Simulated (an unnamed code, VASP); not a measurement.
SiAs5: VASP beside the unnamed code

```
Si As
1.0
     5.08819    0.00000    0.00000
    -2.54410    4.40650    0.00000
     0.00000    0.00000    5.11645
Si As
1 5
Direct
  0.00000 0.00000 0.50000
  0.69865 0.00000 0.00000
  0.00000 0.69865 0.00000
  0.30135 0.30135 0.00000
  0.33333 0.66667 0.50000
  0.66667 0.33333 0.50000
```

Change from the starting cell: species swapped into the Hf5Sc type (P-62m, No. 189).

Alike in both runs: task relaxation of cell and atoms; functional PBE; k mesh 12 × 12 × 8; occupations gaussian, width 0.1 eV; no spin polarisation.

|  | VASP | unnamed code |
| --- | --- | --- |
| version | VASP 6.6.1 | unnamed code |
| potentials or method | VASP PAW PBE potentials, release 64 (Si, As) | scalar-relativistic, plane waves, PAW |
| plane-wave cutoff (eV) | 600 | 420 |
| valence electrons in the cell | 29 | 79 |

```tsv
	VASP	unnamed code	unnamed code less VASP
gap on the k mesh at the Fermi level, each at its own relaxed structure (eV)	none	none	-
relaxed volume (Å³/atom)	19.39	19.39	-0.004
relaxed length of the cell vector where the two differ most in proportion (Å)	5.093	5.096	+0.0030
```

A gap of «none» marks a metal or a gap that the smearing closes. VASP's potentials hold 29 valence electrons a cell and the unnamed code's 79, so a difference there can come from the potentials and not from the codes.

Noted on VASP's run: too few bands were computed for a metal, which touches its energy and stress.

Cost of the runs:

- unnamed code: 236 s of wall time on 1 thread of an Arm Neoverse V2, started by `dft run input.yaml --threads 1 --pin off --max-ram 2560MiB --backend cpu --events-out ev --progress --plain --runs-dir out`.

Each time is that of a single run on a shared host, so it is rough. The unnamed code's time covers its whole relaxation, of 6 steps. The unnamed code was a development build.
